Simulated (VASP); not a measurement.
# VO2 (P4_2/mnm) in VASP: further runs, part 2 of 2

VASP 6.6.1. Earlier steps stand in the parts before.

## 4. Relaxation of cell and atoms, PBE+U, collinear spin, ferromagnetic start, target pressure -1 GPa, at which the enthalpy is minimised

This run uses another cell than the first one, of 10.23 Å³/atom.

The input, INCAR:

```
SYSTEM = VO2
ALGO = Normal
EDIFF = 1E-7
EDIFFG = -0.008
ENCUT = 600
GGA = PE
GGA_COMPAT = .False.
IBRION = 2
ISIF = 3
ISMEAR = 0
ISPIN = 2
KPAR = 4
LASPH = .True.
LCHARG = .False.
LDAU = .True.
LDAUJ = 0 0
LDAUL = 2 -1
LDAUPRINT = 1
LDAUTYPE = 2
LDAUU = 3.25 0
LMAXMIX = 4
LORBIT = 11
LREAL = .False.
LWAVE = .False.
MAGMOM = -0.95 -0.95 0 0 0 0
NELM = 200
NELMIN = 4
NSW = 70
PREC = Accurate
PSTRESS = -10.0
SIGMA = 0.02
```

The input, KPOINTS:

```
k-points
0
Gamma
  6 6 10
  0 0 0
```

The input, POSCAR:

```
VO2
1.0
    4.4965024383      0.0000000000      0.0000000000
    0.0000000000      4.4965024383      0.0000000000
    0.0000000000      0.0000000000      3.0357243508
V O
2 4
Direct
    0.0000000000      0.0000000000      0.0000000000
    0.5000000000      0.5000000000      0.5000000000
    0.2989533478      0.2989533478      0.0000000000
    0.7010466522      0.7010466522      0.0000000000
    0.7989533478      0.2010466522      0.5000000000
    0.2010466522      0.7989533478      0.5000000000
```

Launch:

```
$ cat potpaw_PBE.64/V_sv/POTCAR potpaw_PBE.64/O/POTCAR > POTCAR
$ mpirun -np 4 vasp_std > vasp.out
```

Run time: 3.5 min. Hardware: 4 MPI ranks of Oxide Virtual Turin-like, shared host; peak memory 0.32 GiB.

Results (log left out):

| Item | Value |
| --- | --- |
| Free energy | -46.5957 eV |
| Relaxed volume | 10.32 Å³/atom |
| Relaxed cell | a = 4.514 Å, b = 4.514 Å, c = 3.039 Å, α = 90.00°, β = 90.00°, γ = 90.00° |
| Space group after relaxing (to 0.1 Å) | P4_2/mnm (No. 136) |
| Energy change on relaxing (the run minimises the enthalpy) | -0.1 meV/atom |
| Ionic steps | 5 |
| Pressure after relaxing | -1.0 GPa |
| Band gap on the k mesh | 0.94 eV (least direct gap 1.18 eV) |
| Net moment | -2.00 μB per cell |
| Site moments | V -1.08; O +0.05 μB |
| Valence electrons inside the program's atomic spheres | V 11.31; O 5.05 |

The path:
| step | energy change (eV) | largest force (eV/Å) | pressure (GPa) | volume (Å³) |
| --- | --- | --- | --- | --- |
| 1 | 0.0000 | 0.0533 | 1.02 | 61.38 |
| 2 | 0.0074 | 0.0203 | -3.15 | 62.53 |
| 3 | -0.0002 | 0.0357 | -1.08 | 61.94 |
| 4 | -0.0005 | 0.0100 | -1.02 | 61.93 |
| 5 | -0.0006 | 0.0014 | -0.98 | 61.93 |

Final structure:
```
V O
1.0
     4.51409    0.00000    0.00000
     0.00000    4.51409    0.00000
     0.00000    0.00000    3.03924
V O
2 4
Direct
  0.00000 0.00000 0.00000
  0.50000 0.50000 0.50000
  0.29952 0.29952 0.00000
  0.70048 0.70048 0.00000
  0.79952 0.20048 0.50000
  0.20048 0.79952 0.50000
```

Levels at points of the mesh, in eV from the valence-band top:
Spin up:
| k point | band 21 | band 22 | band 23 | band 24 | band 25 | band 26 | band 27 | band 28 |
| --- | --- | --- | --- | --- | --- | --- | --- | --- |
| (0.00, 0.00, 0.00) | -1.01 | -0.65 | -0.65 | -0.15 | 2.05 | 2.10 | 2.10 | 2.70 |
| (0.50, 0.00, 0.00) | -2.13 | -2.13 | -0.90 | -0.90 | 2.70 | 2.70 | 3.04 | 3.04 |
| (0.50, 0.50, 0.00) | -1.80 | -1.80 | -1.47 | -1.47 | 2.13 | 2.13 | 2.57 | 2.57 |
| (0.00, 0.00, 0.50) | -2.70 | -2.70 | -1.62 | -1.62 | 2.81 | 2.81 | 3.25 | 3.25 |
| (0.50, 0.00, 0.50) | -2.13 | -2.13 | -1.23 | -1.23 | 1.76 | 1.76 | 3.43 | 3.43 |
| (0.50, 0.50, 0.50) | -1.54 | -1.54 | -0.78 | -0.78 | 2.46 | 2.46 | 2.78 | 2.78 |
Spin down:
```tsv
k point	band 23	band 24	band 25	band 26	band 27	band 28	band 29	band 30
(0.00, 0.00, 0.00)	-0.94	-0.54	-0.54	0.00	1.18	1.31	1.31	2.32
(0.50, 0.00, 0.00)	-0.83	-0.83	-0.61	-0.61	1.95	1.95	2.34	2.34
(0.50, 0.50, 0.00)	-1.41	-1.41	-1.33	-1.33	1.34	1.34	2.70	2.70
(0.00, 0.00, 0.50)	-1.59	-1.59	-0.82	-0.82	2.10	2.10	2.63	2.63
(0.50, 0.00, 0.50)	-1.11	-1.11	-0.83	-0.83	0.94	0.94	2.78	2.78
(0.50, 0.50, 0.50)	-0.82	-0.82	-0.71	-0.71	1.76	1.76	2.08	2.08
```

Eigenvalues of the final occupation matrices:
| site | spin | trace | eigenvalues |
| --- | --- | --- | --- |
| site 1 d | 1 | 0.85 | 0.05 0.11 0.12 0.26 0.30 |
| site 1 d | 2 | 1.90 | 0.14 0.17 0.28 0.37 0.93 |
| site 2 d | 1 | 0.85 | 0.05 0.11 0.12 0.26 0.30 |
| site 2 d | 2 | 1.90 | 0.14 0.17 0.28 0.37 0.93 |

Caveat: the cell is relaxed towards a set pressure, so the run minimises the enthalpy, not the energy.

## 5. Single point, PBE+U, collinear spin, ferromagnetic start

This run uses another cell than the first one, of 9.97 Å³/atom.

The input, INCAR:

```
  ALGO = Normal
  EDIFF = 1E-6
  ENCUT = 600
  GGA = PE
  GGA_COMPAT = False
  ISIF = 2
  ISMEAR = 0
  ISPIN = 2
  LASPH = True
  LCHARG = False
  LDAU = True
  LDAUJ = 0 0
  LDAUL = 2 -1
  LDAUPRINT = 1
  LDAUTYPE = 2
  LDAUU = 3.25 0
  LMAXMIX = 4
  LORBIT = 11
  LREAL = False
  LWAVE = False
  MAGMOM = -0.94 -0.94 0 0 0 0
  NBANDS = 38
  NELM = 200
  PREC = Accurate
  SIGMA = 0.02
```

The input, KPOINTS:

```
k-points
0
Gamma
  6 6 10
```

The input, POSCAR:

```
VO2
1.0
    4.4553740336      0.0000000000      0.0000000000
    0.0000000000      4.4553740336      0.0000000000
    0.0000000000      0.0000000000      3.0120730273
V O
2 4
Direct
    0.0000000000      0.0000000000      0.0000000000
    0.5000000000      0.5000000000      0.5000000000
    0.2989439201      0.2989439201      0.0000000000
    0.7010560799      0.7010560799      0.0000000000
    0.7989439201      0.2010560799      0.5000000000
    0.2010560799      0.7989439201      0.5000000000
```

Potentials or basis: VASP PAW PBE potentials, release 64 (V_sv, O).

Launch:

```
$ cat potpaw_PBE.64/V_sv/POTCAR potpaw_PBE.64/O/POTCAR > POTCAR
$ mpirun -np 1 vasp_std > vasp.out
```

OUTCAR:

```text
EDIFF = 1E-6
   ENCUT = 600
   GGA = PE
   ISIF = 2
   ISMEAR = 0
   ISPIN = 2
   LASPH = True
   LORBIT = 11
   LREAL = False
   NELM = 200
   PREC = Accurate

 ion  position               nearest neighbor table
   1  0.000  0.000  0.000-   3 1.88   4 1.88   5 1.97   6 1.97   5 1.97   6 1.97
   2  0.500  0.500  0.500-   5 1.88   6 1.88   3 1.97   4 1.97   3 1.97   4 1.97
   3  0.299  0.299  0.000-   1 1.88   2 1.97   2 1.97
   4  0.701  0.701  0.000-   1 1.88   2 1.97   2 1.97
   5  0.799  0.201  0.500-   2 1.88   1 1.97   1 1.97
   6  0.201  0.799  0.500-   2 1.88   1 1.97   1 1.97

  LATTYP: Found a simple tetragonal cell.
 ALAT       =     4.4553740336
 C/A-ratio  =     0.6760539081

  Lattice vectors:

 A1 = (   4.4553740336,   0.0000000000,   0.0000000000)
[... 2231 lines left out ...]
      0.00000      0.00000      0.00000         0.000000      0.000000     -0.000000
      2.22769      2.22769      1.50604         0.000000      0.000000     -0.000000
      1.33191      1.33191      0.00000         0.036003      0.036003     -0.000000
      3.12347      3.12347      0.00000        -0.036003     -0.036003      0.000000
      3.55959      0.89578      1.50604         0.036003     -0.036003     -0.000000
      0.89578      3.55959      1.50604        -0.036003      0.036003     -0.000000
 -----------------------------------------------------------------------------------
    total drift:                                0.000000      0.000000      0.000000

  FREE ENERGIE OF THE ION-ELECTRON SYSTEM (eV)
  ---------------------------------------------------
  free  energy   TOTEN  =       -46.5485359866 eV

  energy  without entropy=      -46.5485359866  energy(sigma->0) =      -46.54853599

 total charge

# of ion       s       p       d       tot
------------------------------------------
    1        2.288   6.338   2.764  11.390
    2        2.288   6.338   2.764  11.390
    3        1.567   3.505   0.000   5.072
    4        1.567   3.505   0.000   5.072
    5        1.567   3.505   0.000   5.072
    6        1.567   3.505   0.000   5.072
--------------------------------------------------
tot         10.843  26.697   5.529  43.069

 magnetization (x)

# of ion       s       p       d       tot
------------------------------------------
    1       -0.014  -0.013  -1.038  -1.065
    2       -0.014  -0.013  -1.038  -1.065
    3        0.002   0.044   0.000   0.046
    4        0.002   0.044   0.000   0.046
    5        0.002   0.044   0.000   0.046
    6        0.002   0.044   0.000   0.046
--------------------------------------------------
tot         -0.021   0.151  -2.075  -1.946
```

stdout:

```text
POSCAR found type information on POSCAR V O
 POSCAR found :  2 types and       6 ions
 scaLAPACK will be used
 LDA part: xc-table for (Slater+PW92), standard interpolation
 POSCAR, INCAR and KPOINTS ok, starting setup
 FFT: planning ... GRIDC
 FFT: planning ... GRID_SOFT
 FFT: planning ... GRID
 WAVECAR not read
 entering main loop
```

It took 8.7 min on 1 thread of Oxide Virtual Turin-like, shared host; peak memory 0.32 GiB.

What came out:

```
Free energy                                           : -46.5485 eV
Pressure                                              : 7.5 GPa
Largest force                                         : 0.051 eV/Å
Band gap on the k mesh                                : 1.04 eV (least direct gap 1.29 eV)
Net moment                                            : -2.00 μB per cell
Site moments                                          : V -1.06; O +0.05 μB
Valence electrons inside the program's atomic spheres : V 11.39; O 5.07
```

Forces on the atoms (eV/Å):
```
V    0.000  0.000  0.000
V    0.000  0.000  0.000
O    0.036  0.036  0.000
O   -0.036 -0.036  0.000
O    0.036 -0.036  0.000
O   -0.036  0.036  0.000
```

Eigenvalues of the final occupation matrices:
| site | spin | trace | eigenvalues |
| --- | --- | --- | --- |
| site 1 d | 1 | 0.88 | 0.06 0.11 0.13 0.27 0.31 |
| site 1 d | 2 | 1.92 | 0.15 0.17 0.29 0.38 0.93 |
| site 2 d | 1 | 0.88 | 0.06 0.11 0.13 0.27 0.31 |
| site 2 d | 2 | 1.92 | 0.15 0.17 0.29 0.38 0.93 |

Caveat: the cell stands under pressure.

## 6. The runs side by side

```tsv
task	cell	k mesh	gap on the mesh (eV)	pressure (GPa)	moment (μB)	largest force (eV/Å)
single point	a = 4.109, b = 4.109, c = 2.851 Å, 6 atoms, atomic positions A	8 × 8 × 10	0.73	95.9	2.00	0.10
single point	a = 4.482, b = 4.482, c = 3.026 Å, 6 atoms, atomic positions B	6 × 6 × 10	0.99	3.4	2.00	0.05
relaxation of cell and atoms	relaxed to -1 GPa from a = 4.497, b = 4.497, c = 3.036 Å, 6 atoms, atomic positions B	6 × 6 × 10	0.94	-1.0	2.00	-
single point	a = 4.455, b = 4.455, c = 3.012 Å, 6 atoms, atomic positions B	6 × 6 × 10	1.04	7.5	2.00	0.05
```

Alike in all rows: level PBE+U; potentials or basis VASP PAW PBE potentials, release 64 (V_sv, O); spin collinear, ferromagnetic start; V d U = 3.25 eV; cutoff (eV) 600; smearing gaussian 0.02 eV.

Caveats: the cell stands under pressure (at least some runs); the cell is relaxed towards a set pressure, so the run minimises the enthalpy, not the energy (at least some runs).

Total energies depend on the potentials used, so only differences within one code and one set of settings carry meaning.
